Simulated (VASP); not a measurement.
Wanted: the native input for a VASP 6.6.1 run.

| Quantity | Value |
| --- | --- |
| Task | single point |
| Functional | PBEsol |
| Potentials or basis | VASP PAW PBE potentials, release 64 (Na_pv) |
| Cutoff | 500 eV |
| k mesh | 4 × 4 × 4 |
| Occupations | methfessel-paxton, width 0.1 eV |
| Spin | no spin polarisation |
| Dipole correction | no |
| Further INCAR settings | ALGO = Normal; EDIFF = 1e-06; NBANDS = 10 |

The structure of Na lies in POSCAR:

```
Na
1.0
    0.0000000000      5.3358200000      5.3358200000
    5.3358200000      0.0000000000      5.3358200000
    5.3358200000      5.3358200000      0.0000000000
Na
1
Direct
    0.0000000000      0.0000000000      0.0000000000
```

This isn't the form of Na at room conditions, which is bcc.

One way to write it, as run:

INCAR

```
SYSTEM = Na
ALGO = Normal ; EDIFF = 1E-6
ENCUT = 500 ; GGA = PS
GGA_COMPAT = .False. ; ISIF = 2
ISMEAR = 1 ; LASPH = .True.
LCHARG = .False. ; LREAL = .False.
LWAVE = .False. ; NBANDS = 10
NELM = 120 ; PREC = Accurate
SIGMA = 0.1
```

KPOINTS

```
k-points
0
Gamma
  4 4 4
  0 0 0
```

Potentials or basis: VASP PAW PBE potentials, release 64 (Na_pv).

Run with:

```console
$ cat potpaw_PBE.64/Na_pv/POTCAR > POTCAR
$ mpirun -np 1 vasp_std > vasp.out
```

It gave:

```json
{"Pressure": "-0.2 GPa", "Band gap on the k mesh": "zero (an odd number of electrons rules out a gap without spin polarisation)"}
```

Caveat: the nearest neighbours stand farther apart than a usual bond; the PAW data sets were made with another functional, which shifts forces and pressure a little.

Run time: 31 s on 1 thread of Intel Xeon 8481C (shared host), peak memory 0.4 GiB.
